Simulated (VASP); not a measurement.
# Fe3F (Fm-3m) in VASP: single point with PBE

Aim: the single point of Fe3F with PBE.

Program: VASP 6.6.1. These are calculated values, not measurements. Logs are shortened: lines on timing, memory, paths and dates and some standing lists are left out, and cuts for length are marked.

## 1. The cell of the first run

The structure is cubic, space group Fm-3m (No. 225). The conventional cell has a = 5.574 Å, b = 5.574 Å, c = 5.574 Å, α = 90.00°, β = 90.00°, γ = 90.00°. Within 3.2 Å of Fe (site symmetry -43m) lie 10 Fe at 2.41 to 2.79 Å and 4 F at 2.41 Å. Fe (site symmetry m-3m) has 8 Fe at 2.41 Å and 6 F at 2.79 Å within 3.2 Å. Within 3.2 Å of F (site symmetry m-3m) lie 14 Fe at 2.41 to 2.79 Å.

The cell was generated, and may not be a known phase.

## 2. Single point, PBE, collinear spin, ferromagnetic start

File INCAR:

```
SYSTEM = Fe3F
PREC = Accurate
ENCUT = 800
EDIFF = 1E-6
ISMEAR = 0
SIGMA = 0.1
LREAL = .FALSE.
LASPH = .TRUE.
NELM = 300
ALGO = All
ISIF = 2
LWAVE = .FALSE.
LCHARG = .TRUE.
ISPIN = 2
MAGMOM = 4 4 4 0
LORBIT = 11
LMAXMIX = 4
GGA = PE
LVHAR = .TRUE.
NBANDS = 28
GGA_COMPAT = .FALSE.
ISEARCH = 1
KPAR = 4
```

File KPOINTS:

```
regular mesh
0
G
  6 6 6
  0 0 0
```

File POSCAR:

```
Fe3F
1.0
    0.0000000000      2.7869633200      2.7869633200
    2.7869633200      0.0000000000      2.7869633200
    2.7869633200      2.7869633200      0.0000000000
Fe F
3 1
Direct
    0.2500000000      0.2500000000      0.2500000000
    0.7500000000      0.7500000000      0.7500000000
    0.5000000000      0.5000000000      0.5000000000
    0.0000000000      0.0000000000      0.0000000000
```

Potentials or basis: VASP PAW PBE potentials, release 64 (Fe, F).

On the command line:

```console
$ cat potpaw_PBE.64/Fe/POTCAR potpaw_PBE.64/F/POTCAR > POTCAR
$ mpirun -np 4 vasp_std > vasp.out
```

OUTCAR:

```text
SYSTEM = Fe3F
   PREC = Accurate
   ENCUT = 800
   EDIFF = 1E-6
   ISMEAR = 0
   LREAL = .FALSE.
   LASPH = .TRUE.
   NELM = 300
   ISIF = 2
   ISPIN = 2
   LORBIT = 11
   GGA = PE

 ion  position               nearest neighbor table
   1  0.250  0.250  0.250-   4 2.41   4 2.41   4 2.41   3 2.41   4 2.41   3 2.41   3 2.41   3 2.41
                             2 2.79   2 2.79   2 2.79   2 2.79   2 2.79   2 2.79
   2  0.750  0.750  0.750-   3 2.41   3 2.41   3 2.41   3 2.41   4 2.41   4 2.41   4 2.41   4 2.41
                             1 2.79   1 2.79   1 2.79   1 2.79   1 2.79   1 2.79
   3  0.500  0.500  0.500-   1 2.41   1 2.41   1 2.41   1 2.41   2 2.41   2 2.41   2 2.41   2 2.41

   4  0.000  0.000  0.000-   2 2.41   2 2.41   2 2.41   1 2.41   2 2.41   1 2.41   1 2.41   1 2.41

  LATTYP: Found a face centered cubic cell.
 ALAT       =     5.5739266400

  Lattice vectors:

 A1 = (   0.0000000000,   2.7869633200,   2.7869633200)
 A2 = (   2.7869633200,   0.0000000000,   2.7869633200)
 A3 = (   2.7869633200,   2.7869633200,   0.0000000000)

Analysis of symmetry for initial positions (statically):
=====================================================================
 Subroutine PRICEL returns:
 Original cell was already a primitive cell.

 Routine SETGRP: Setting up the symmetry group for a
 face centered cubic supercell.

 Subroutine GETGRP returns: Found 48 space group operations
 (whereof 48 operations were pure point group operations)
 out of a pool of 48 trial point group operations.

The static configuration has the point symmetry O_h .

Analysis of symmetry for dynamics (positions and initial velocities):
=====================================================================
 Subroutine PRICEL returns:
 Original cell was already a primitive cell.

 Routine SETGRP: Setting up the symmetry group for a
 face centered cubic supercell.

 Subroutine GETGRP returns: Found 48 space group operations
 (whereof 48 operations were pure point group operations)
 out of a pool of 48 trial point group operations.

The dynamic configuration has the point symmetry O_h .

Analysis of structural, dynamic, and magnetic symmetry:
=====================================================================
 Subroutine PRICEL returns:
 Original cell was already a primitive cell.

 Routine SETGRP: Setting up the symmetry group for a
 face centered cubic supercell.

 Subroutine GETGRP returns: Found 48 space group operations
 (whereof 48 operations were pure point group operations)
 out of a pool of 48 trial point group operations.

The overall configuration has the point symmetry O_h .

 Subroutine INISYM returns: Found 48 space group operations
 (whereof 48 operations are pure point group operations),
 and found     1 'primitive' translations

----------------------------------------------------------------------------------------

                                     Primitive cell

  volume of cell :      43.2936

  direct lattice vectors                    reciprocal lattice vectors
     0.000000000  2.786963320  2.786963320    -0.179406739  0.179406739  0.179406739
     2.786963320  0.000000000  2.786963320     0.179406739 -0.179406739  0.179406739
     2.786963320  2.786963320  0.000000000     0.179406739  0.179406739 -0.179406739

  length of vectors
     3.941361325  3.941361325  3.941361325     0.310741587  0.310741587  0.310741587

  position of ions in fractional coordinates (direct lattice)
     0.250000000  0.250000000  0.250000000
     0.750000000  0.750000000  0.750000000
     0.500000000  0.500000000  0.500000000
     0.000000000  0.000000000  0.000000000

  ion indices of the primitive-cell ions
   primitive index   ion index
                 1           1
                 2           2
                 3           3
                 4           4

----------------------------------------------------------------------------------------

 KPOINTS: regular mesh

Automatic generation of k-mesh.
 Grid dimensions read from file:
 generate k-points for:    6    6    6

 Generating k-lattice:

  Cartesian coordinates                     Fractional coordinates (reciprocal lattice)
    -0.029901123  0.029901123  0.029901123     0.166666667  0.000000000  0.000000000
     0.029901123 -0.029901123  0.029901123     0.000000000  0.166666667  0.000000000
     0.029901123  0.029901123 -0.029901123     0.000000000  0.000000000  0.166666667

  Length of vectors
     0.051790264  0.051790264  0.051790264

  Shift w.r.t. Gamma in fractional coordinates (k-lattice)
     0.000000000  0.000000000  0.000000000

 Subroutine IBZKPT returns following result:
 ===========================================

 Found     16 irreducible k-points:

 Following reciprocal coordinates:
            Coordinates               Weight
  0.000000  0.000000  0.000000      1.000000
  0.166667  0.000000  0.000000      8.000000
  0.333333  0.000000  0.000000      8.000000
  0.500000  0.000000  0.000000      4.000000
  0.166667  0.166667  0.000000      6.000000
  0.333333  0.166667  0.000000     24.000000
[... 8 lines left out ...]
 -0.333333  0.333333  0.166667     24.000000
 -0.333333  0.500000  0.166667     12.000000
   k-points           NKPTS =     16   k-points in BZ     NKDIM =     16   number of bands    NBANDS=     28
   number of dos      NEDOS =    301   number of ions     NIONS =      4
   total plane-waves  NPLWV =  46656
   dimension x,y,z NGX =    36 NGY =   36 NGZ =   36
   dimension x,y,z NGXF=    72 NGYF=   72 NGZF=   72
   ions per type =               3   1
   NGX,Y,Z   is equivalent  to a cutoff of  15.18, 15.18, 15.18 a.u.
   NGXF,Y,Z  is equivalent  to a cutoff of  30.37, 30.37, 30.37 a.u.
 SYSTEM =  Fe3F
   PREC   = accura    normal or accurate (medium, high low for compatibility)
   ISTART =      0    job   : 0-new  1-cont  2-samecut
   ICHARG =      2    charge: 1-file 2-atom 10-const
   ISPIN  =      2    spin polarized calculation?
   LNONCOLLINEAR =      F non collinear calculations
   LSORBIT =      F    spin-orbit coupling
   LASPH  =      T    aspherical Exc in radial PAW
   ENCUT  =  800.0 eV  58.80 Ry    7.67 a.u.   9.09  9.09  9.09*2*pi/ulx,y,z
   NELM   =    300;   NELMIN=  2; NELMDL= -5     # of ELM steps
   EDIFF  = 0.1E-05   stopping-criterion for ELM
   LREAL  =      F    real-space projection
   EDIFFG = 0.1E-04   stopping-criterion for IOM
   NSW    =      0    number of steps for IOM
   IBRION =     -1    ionic relax: 0-MD 1-quasi-New 2-CG
   NFREE  =      0    steps in history (QN), initial steepest desc. (CG)
   ISIF   =      2    stress and relaxation
   ISYM   =      2    0-nonsym 1-usesym 2-fastsym
   POTIM  = 0.5000    time-step for ionic-motion
   TEBEG  =    0.0;   TEEND  =   0.0 temperature during run
   PSTRESS=    0.0 pullay stress
   NELECT =      31.0000    total number of electrons
   NUPDOWN=      -1.0000    fix difference up-down
   EMIN   =  10.00;   EMAX   =-10.00  energy-range for DOS
   EFERMI =   0.00;   METHOD = LEGACY
   ISMEAR =     0;   SIGMA  =   0.10  broadening in eV -4-tet -1-fermi 0-gaus
   EFERMI_NEDOS =   21; number of points for ismear=-14 and -15
   IALGO  =     58    algorithm
   IMIX   =      4    mixing-type and parameters
     AMIX     =   0.40;   BMIX     =  1.00
     AMIX_MAG =   1.60;   BMIX_MAG =  1.00
  volume/ion in A,a.u.               =      10.82        73.04
  Fermi-wavevector in a.u.,A,eV,Ry     =   1.464606  2.767704 29.185459  2.145071
  Thomas-Fermi vector in A             =   2.580562
   LORBIT       =     11    0 simple, 1 ext, 2 COOP (PROOUT), +10 PAW based schemes
   GGA     = PE    functional components
   LHFCALC =     F    Hartree Fock is set to
   AEXX    =    0.0000 exact exchange contribution
   IVDW    =     0    specifies the selected vdW correction
   LEPSILON=     F    determine dielectric tensor
   LRPA    =     F    only Hartree local field effects (RPA)
 spin polarized calculation
 Gauss-broadening in eV      SIGMA  =   0.10
  energy-cutoff  :      800.00
  volume of cell :       43.29
 maximum number of plane-waves:      2252
   NGX = 19   NGY = 19   NGZ = 19

 number of electron      31.0000000 magnetization      12.0000000

 number of electron      30.9999999 magnetization       8.3047034

 Free energy of the ion-electron system (eV)
  ---------------------------------------------------
  ext. energy  EPLUGINS =         0.00000000
  ---------------------------------------------------
  free energy    TOTEN  =       -25.28832326 eV

  energy without entropy =      -25.26553257  energy(sigma->0) =      -25.27692792

 E-fermi :   5.5785     XC(G=0): -12.5964

 val. band max:        5.5726424045   @ k =  -0.3333   0.5000   0.1667
 cond. band min:       5.5793818114   @ k =   0.5000   0.1667   0.0000
 fundamental gap:      0.0067394070
 Fermi energy:         5.5785335751

 spin component 1

 k-point     1 :       0.0000    0.0000    0.0000
  band No.  band energies     occupation
      1     -19.0033      1.00000
      2      -1.2914      1.00000
      3      -1.2914      1.00000
      4      -1.2914      1.00000
      5      -0.6325      1.00000
      6       1.2861      1.00000
[... 469 lines left out ...]
     26      18.3902      0.00000
     27      20.6562      0.00000
 Fermi energy:         5.5785335751

 spin component 2

 k-point     1 :       0.0000    0.0000    0.0000
  band No.  band energies     occupation
      1     -18.7964      1.00000
      2      -0.8583      1.00000
      3      -0.8583      1.00000
      4      -0.8583      1.00000
      5      -0.1562      1.00000
      6       3.3755      1.00000
[... 469 lines left out ...]
     26      19.3557      0.00000
     27      21.3808      0.00000
 [bands above 27 left out]

------------------------ aborting loop because EDIFF is reached ----------------------------------------

  FORCE on cell =-STRESS in cart. coord.  units (eV):
  Direction    XX          YY          ZZ          XY          YZ          ZX
  --------------------------------------------------------------------------------------
  -------------------------------------------------------------------------------------
  Total        5.0850127      5.0850127      5.0850127      0.0000000      0.0000000      0.0000000
  in kB      188.1823409    188.1823409    188.1823409      0.0000000      0.0000000      0.0000000
  external PRESSURE =     188.1823409 kB  Pullay stress =       0.0000000 kB

 VOLUME and BASIS-vectors are now :
 -----------------------------------------------------------------------------
  energy-cutoff  :      800.00
  volume of cell :       43.29
      direct lattice vectors                 reciprocal lattice vectors
     0.000000000  2.786963320  2.786963320    -0.179406739  0.179406739  0.179406739
     2.786963320  0.000000000  2.786963320     0.179406739 -0.179406739  0.179406739
     2.786963320  2.786963320  0.000000000     0.179406739  0.179406739 -0.179406739

 POSITION                                       TOTAL-FORCE (eV/Angst)
 -----------------------------------------------------------------------------------
      1.39348      1.39348      1.39348         0.000000     -0.000000      0.000000
      4.18044      4.18044      4.18044        -0.000000      0.000000     -0.000000
      2.78696      2.78696      2.78696        -0.000000     -0.000000      0.000000
      0.00000      0.00000      0.00000        -0.000000     -0.000000      0.000000
 -----------------------------------------------------------------------------------
    total drift:                                0.000000      0.000000      0.000000

  FREE ENERGIE OF THE ION-ELECTRON SYSTEM (eV)
  ---------------------------------------------------
  free  energy   TOTEN  =       -25.2883232626 eV

  energy  without entropy=      -25.2655329690  energy(sigma->0) =      -25.27692812

 total charge

# of ion       s       p       d       tot
------------------------------------------
    1        0.455   0.365   6.229   7.049
    2        0.455   0.365   6.229   7.049
    3        0.545   0.425   6.408   7.379
    4        1.779   4.238   0.000   6.017
--------------------------------------------------
tot          3.235   5.392  18.867  27.493

 magnetization (x)

# of ion       s       p       d       tot
------------------------------------------
    1       -0.008  -0.011   2.850   2.830
    2       -0.008  -0.011   2.850   2.830
    3       -0.046   0.014   2.446   2.414
    4       -0.002   0.118   0.000   0.115
--------------------------------------------------
tot         -0.065   0.108   8.145   8.189
```

It took 64 s on 4 MPI ranks of Intel Xeon Platinum 8559C (Emerald Rapids), shared host; peak memory 0.31 GiB.

Results:

| Item | Value |
| --- | --- |
| Free energy | -25.2883 eV |
| Pressure | 18.8 GPa |
| Net moment | 8.30 μB per cell |
| Site moments | Fe +2.83, +2.41 (each value once); F +0.12 μB |
| Valence electrons inside the program's atomic spheres | Fe 7.05, 7.38 (each value once); F 6.02 |

Caveat: the cell stands under pressure; the run started ferromagnetic, and an antiferromagnetic order may lie lower in energy.
